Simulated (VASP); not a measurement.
Set up this calculation in VASP 6.6.1, as the native input.

```yaml
Task: single point
Functional: LDA
Potentials_or_basis: VASP PAW LDA potentials, release 64 (Al)
Cutoff: 500 eV
k_mesh: 8 × 8 × 8
Occupations: gaussian, width 0.1 eV
Spin: no spin polarisation
Dipole_correction: no
Further_INCAR_settings: ALGO = Normal; EDIFF = 1e-06; NBANDS = 8
```

The structure of Al lies in POSCAR:

```
Al
1.0
    0.0000000000      2.0100000000      2.0100000000
    2.0100000000      0.0000000000      2.0100000000
    2.0100000000      2.0100000000      0.0000000000
Al
1
Direct
    0.0000000000      0.0000000000      0.0000000000
```

These files were run (other wordings do the same):

INCAR

```
ALGO     = Normal         # electronic algorithm
EDIFF    = 1E-6           # SCF threshold, eV
ENCUT    = 500            # plane-wave cutoff, eV
GGA      = CA             # functional
GGA_COMPAT= F            
ISIF     = 2              # what is computed and relaxed
ISMEAR   = 0              # smearing method
LASPH    = T              # aspherical terms in the spheres
LCHARG   = T              # write CHGCAR
LELF     = T              # ELF
LREAL    = F              # projectors in reciprocal space
LVHAR    = T            
LWAVE    = F              # write WAVECAR
NBANDS   = 8              # bands
NELM     = 120            # most SCF steps
PREC     = Accurate       # precision mode
SIGMA    = 0.1            # smearing width, eV
```

KPOINTS

```
k-points
0
Gamma
  8 8 8
```

Potentials or basis: VASP PAW LDA potentials, release 64 (Al).

Run with:

```sh
$ cat potpaw_LDA.64/Al/POTCAR > POTCAR
$ mpirun -np 1 vasp_std > vasp.out
```

It gave:

* Pressure: -2.0 GPa
* Band gap on the k mesh: zero (an odd number of electrons rules out a gap without spin polarisation)

Wall time 2.7 s on 1 thread of Intel Xeon 8481C, with other jobs on the host, peak memory 0.12 GiB.
